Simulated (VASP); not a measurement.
# Se (R-3) in VASP: notebook

Runs on Se. Level: PBE. Tasks: electric field gradients.

Program: VASP 6.6.1. These are calculated values, not measurements. Logs are shortened: lines on timing, memory, paths and dates and some standing lists are left out, and cuts for length are marked.

## 1. The cell of the first run

It takes space group R-3 (No. 148, trigonal). The conventional cell has a = 11.130 Å, b = 11.130 Å, c = 4.339 Å, α = 90.00°, β = 90.00°, γ = 120.00°. Se (site symmetry 1) has 2 Se at 2.31 Å within 3.1 Å.

## 2. Electric field gradients, PBE (25.86 Å³/atom)

File INCAR:

```
SYSTEM = Se
ALGO     = Normal         ! electronic algorithm
EDIFF    = 1E-8           ! SCF threshold, eV
ENCUT    = 520            ! plane-wave cutoff, eV
GGA      = PE             ! functional
ISIF     = 2              ! what is computed and relaxed
ISMEAR   = -1             ! smearing method
LASPH    = .True.         ! aspherical terms in the spheres
LCHARG   = .False.        ! write CHGCAR
LEFG     = .True.       
LREAL    = .False.        ! projectors in reciprocal space
LWAVE    = .False.        ! write WAVECAR
NBANDS   = 27             ! bands
NELM     = 100            ! most SCF steps
PREC     = Accurate       ! precision mode
SIGMA    = 0.01           ! smearing width, eV
```

File KPOINTS:

```
k-points
0
Gamma
  6 6 6
  0 0 0
```

File POSCAR:

```
Se
1.0
    5.5650285483      3.2129707304      1.4461923599
   -5.5650285483      3.2129707304      1.4461923599
    0.0000000000     -6.4259414609      1.4461923599
Se
6
Direct
    0.2806600000      0.1625100000      0.9181800000
    0.9181800000      0.2806600000      0.1625100000
    0.1625100000      0.9181800000      0.2806600000
    0.7193400000      0.8374900000      0.0818200000
    0.0818200000      0.7193400000      0.8374900000
    0.8374900000      0.0818200000      0.7193400000
```

Potentials or basis: VASP PAW PBE potentials, release 64 (Se).

Run with:

```console
$ cat potpaw_PBE.64/Se/POTCAR > POTCAR
$ mpirun -np 1 vasp_std > vasp.out
```

OUTCAR:

```text
SYSTEM = Se
   EDIFF = 1E-8
   ENCUT = 520
   GGA = PE
   ISIF = 2
   ISMEAR = -1
   LASPH = .True.
   LREAL = .False.
   NELM = 100
   PREC = Accurate

 ion  position               nearest neighbor table
   1  0.281  0.163  0.918-   5 2.31   6 2.31
   2  0.918  0.281  0.163-   4 2.31   6 2.31
   3  0.163  0.918  0.281-   4 2.31   5 2.31
   4  0.719  0.837  0.082-   2 2.31   3 2.31
   5  0.082  0.719  0.837-   1 2.31   3 2.31
   6  0.837  0.082  0.719-   1 2.31   2 2.31

  LATTYP: Found a trigonal (rhomboedric) cell.
 ALAT       =     6.5866680499
 COS(alpha) =    -0.4276877572

  Lattice vectors:

 A1 = (   5.5650285483,   3.2129707304,   1.4461923599)
 A2 = (  -5.5650285483,   3.2129707304,   1.4461923599)
 A3 = (   0.0000000000,  -6.4259414609,   1.4461923599)

Analysis of symmetry for initial positions (statically):
=====================================================================
 Subroutine PRICEL returns:
 Original cell was already a primitive cell.

 Routine SETGRP: Setting up the symmetry group for a
 trigonal (rhombohedral) supercell.

 Subroutine GETGRP returns: Found  6 space group operations
 (whereof  6 operations were pure point group operations)
 out of a pool of 12 trial point group operations.

The static configuration has the point symmetry S_6 .

Analysis of symmetry for dynamics (positions and initial velocities):
=====================================================================
 Subroutine PRICEL returns:
 Original cell was already a primitive cell.

 Routine SETGRP: Setting up the symmetry group for a
 trigonal (rhombohedral) supercell.

 Subroutine GETGRP returns: Found  6 space group operations
 (whereof  6 operations were pure point group operations)
 out of a pool of 12 trial point group operations.

The dynamic configuration has the point symmetry S_6 .

 Subroutine INISYM returns: Found  6 space group operations
 (whereof  6 operations are pure point group operations),
 and found     1 'primitive' translations

----------------------------------------------------------------------------------------

                                     Primitive cell

  volume of cell :     155.1499
[... 153 lines left out ...]
  band No.  band energies     occupation
      1     -13.3292      2.00000
      2     -11.4390      2.00000
      3     -11.4390      2.00000
      4      -9.0352      2.00000
      5      -9.0352      2.00000
      6      -7.1592      2.00000
[... 709 lines left out ...]
     26       8.9558      0.00000
     27       9.5490      0.00000

 [... further k-points ...]

------------------------ aborting loop because EDIFF is reached ----------------------------------------

  FORCE on cell =-STRESS in cart. coord.  units (eV):
  Direction    XX          YY          ZZ          XY          YZ          ZX
  --------------------------------------------------------------------------------------
  -------------------------------------------------------------------------------------
  Total        7.7166883      7.7166883      5.0345814      0.0000006     -0.0000000     -0.0000000
  in kB       79.6874747     79.6874747     51.9903172      0.0000059     -0.0000000     -0.0000000
  external PRESSURE =      70.4550889 kB  Pullay stress =       0.0000000 kB

 VOLUME and BASIS-vectors are now :
 -----------------------------------------------------------------------------
  energy-cutoff  :      520.00
  volume of cell :      155.15
      direct lattice vectors                 reciprocal lattice vectors
     5.565028548  3.212970730  1.446192360     0.089846799  0.051873073  0.230490316
    -5.565028548  3.212970730  1.446192360    -0.089846799  0.051873073  0.230490316
     0.000000000 -6.425941461  1.446192360     0.000000000 -0.103746147  0.230490316

 POSITION                                       TOTAL-FORCE (eV/Angst)
 -----------------------------------------------------------------------------------
      0.65751     -4.47628      1.96877         0.329849      0.893837      0.873751
      3.54782      2.80756      1.96877        -0.939010     -0.161261      0.873751
     -4.20533      1.66872      1.96877         0.609161     -0.732576      0.873751
     -0.65751      4.47628      2.36980        -0.329849     -0.893837     -0.873751
     -3.54782     -2.80756      2.36980         0.939010      0.161261     -0.873751
      4.20533     -1.66872      2.36980        -0.609161      0.732576     -0.873751
 -----------------------------------------------------------------------------------
    total drift:                                0.000000     -0.000000     -0.000000

  FREE ENERGIE OF THE ION-ELECTRON SYSTEM (eV)
  ---------------------------------------------------
  free  energy   TOTEN  =       -20.3986891209 eV

  energy  without entropy=      -20.3986891209  energy(sigma->0) =      -20.39868912

 Electric field gradients (V/A^2)
---------------------------------------------------------------------
 ion       V_xx      V_yy      V_zz      V_xy      V_xz      V_yz
---------------------------------------------------------------------
   1     308.702  -103.781  -204.921  -131.398   138.459   336.546
   2    -114.454   319.375  -204.921  -112.911  -360.687   -48.364
   3     113.134    91.787  -204.921   244.309   222.228  -288.182
   4     308.702  -103.781  -204.921  -131.398   138.459   336.546
   5    -114.454   319.375  -204.921  -112.911  -360.687   -48.364
   6     113.134    91.787  -204.921   244.309   222.228  -288.182
---------------------------------------------------------------------

 Electric field gradients after diagonalization (V/A^2)
 (convention: |V_zz| > |V_xx| > |V_yy|)
----------------------------------------------------------------------
 ion       V_xx      V_yy      V_zz     asymmetry (V_yy - V_xx)/ V_zz
----------------------------------------------------------------------
   1     352.142   185.490  -537.632       0.310
   2     352.142   185.490  -537.632       0.310
   3     352.142   185.490  -537.632       0.310
   4     352.142   185.490  -537.632       0.310
   5     352.142   185.490  -537.632       0.310
   6     352.142   185.490  -537.632       0.310
----------------------------------------------------------------------

           NMR quadrupolar parameters

 Cq : quadrupolar parameter    Cq=e*Q*V_zz/h
 eta: asymmetry parameters     (V_yy - V_xx)/ V_zz
 Q  : nuclear electric quadrupole moment in mb (millibarn)
----------------------------------------------------------------------
 ion       Cq(MHz)       eta       Q (mb)
----------------------------------------------------------------------
   1      -1.300       0.310       1.000
   2      -1.300       0.310       1.000
   3      -1.300       0.310       1.000
   4      -1.300       0.310       1.000
   5      -1.300       0.310       1.000
   6      -1.300       0.310       1.000
----------------------------------------------------------------------
```

stdout:

```text
POSCAR found type information on POSCAR Se
 POSCAR found :  1 types and       6 ions
 scaLAPACK will be used
 LDA part: xc-table for (Slater+PW92), standard interpolation
 POSCAR, INCAR and KPOINTS ok, starting setup
 FFT: planning ... GRIDC
 FFT: planning ... GRID_SOFT
 FFT: planning ... GRID
 WAVECAR not read
 entering main loop
ion   1
     0.0000499     2.1826939    -6.0440849     3.2218997    -2.6570435    -3.8114180
     0.0000687     2.1826939    -6.0440848     3.2218997    -2.6570434    -3.8114180
     0.0000946     2.1826938    -6.0440848     3.2218997    -2.6570434    -3.8114179
     0.0001302     2.1826938    -6.0440846     3.2218996    -2.6570434    -3.8114178

     0.0000499   119.9505253  -307.7236080   162.2612712  -126.7427221  -188.6070013
     0.0000687   119.9476122  -307.7161347   162.2573242  -126.7396171  -188.6023616
     0.0000946   119.9428922  -307.7040229   162.2509263  -126.7345826  -188.5948386
     0.0001302   119.9352829  -307.6844915   162.2406072  -126.7264598  -188.5827008
[... 45 lines left out ...]
ion   6
     0.0000499    -4.3921317     5.3231096     3.2218997    -3.9058093     0.0154407
     0.0000687    -4.3921317     5.3231095     3.2218997    -3.9058093     0.0154407
     0.0000946    -4.3921317     5.3231095     3.2218997    -3.9058092     0.0154407
     0.0001302    -4.3921316     5.3231094     3.2218996    -3.9058091     0.0154407

     0.0000499  -223.3137171   263.6242210   162.2612712  -203.1251008    -9.5767015
     0.0000687  -223.3082425   263.6177954   162.2573242  -203.1201812    -9.5764985
     0.0000946  -223.2993673   263.6073795   162.2509263  -203.1122094    -9.5761724
     0.0001302  -223.2850510   263.5905792   162.2406072  -203.0993561    -9.5756514
```

It took 2.8 min on 1 thread of Intel Xeon 6975P-C (Granite Rapids), shared host; peak memory 0.39 GiB.

What came out:

| Property | Result |
| --- | --- |
| Free energy | -20.3987 eV |
| Pressure | 7.0 GPa |
| Largest force | 1.293 eV/Å |
| Band gap on the k mesh | 1.30 eV (least direct gap 1.52 eV) |
| Largest electric field gradient by atom | Se -537.6 V/Å² |

Forces in eV/Å, atoms in the order of the input:
```
Se   0.330  0.894  0.874
Se  -0.939 -0.161  0.874
Se   0.609 -0.733  0.874
Se  -0.330 -0.894 -0.874
Se   0.939  0.161 -0.874
Se  -0.609  0.733 -0.874
```

Levels at points of the mesh, in eV from the valence-band top:
| k point | band 14 | band 15 | band 16 | band 17 | band 18 | band 19 | band 20 | band 21 | band 22 | band 23 |
| --- | --- | --- | --- | --- | --- | --- | --- | --- | --- | --- |
| (0.00, 0.00, 0.00) | -1.44 | -0.87 | -0.87 | -0.76 | -0.76 | 1.90 | 1.90 | 2.82 | 2.92 | 2.92 |
| (0.50, 0.00, 0.00) | -1.63 | -1.46 | -0.96 | -0.41 | -0.37 | 1.81 | 1.99 | 2.78 | 3.21 | 3.34 |
| (0.50, 0.50, 0.00) | -1.59 | -1.56 | -1.29 | -1.00 | -0.39 | 1.58 | 1.81 | 2.42 | 3.20 | 3.61 |
| (0.50, 0.50, 0.50) | -1.63 | -1.63 | -1.42 | -1.42 | 0.00 | 1.52 | 1.52 | 1.90 | 3.71 | 4.60 |

Electric field gradients, principal values (V/Å²):
```csv
atom,least,middle,greatest (by size)
1 Se,185.490,352.142,-537.632
2 Se,185.490,352.142,-537.632
3 Se,185.490,352.142,-537.632
4 Se,185.490,352.142,-537.632
5 Se,185.490,352.142,-537.632
6 Se,185.490,352.142,-537.632
```

Caveat: the cell stands under pressure; this functional lacks dispersion, which holds the molecules together, so the pressure and a relaxed volume are unreliable; without QUAD_EFG the Cq values of the log hold for a quadrupole moment of 1 mb, not for the nuclei; forces of over 1 eV/Å act on the atoms, so gaps and moduli don't describe the material at rest. A k mesh can miss the band edges.

(Continued in part 2 of 2.)
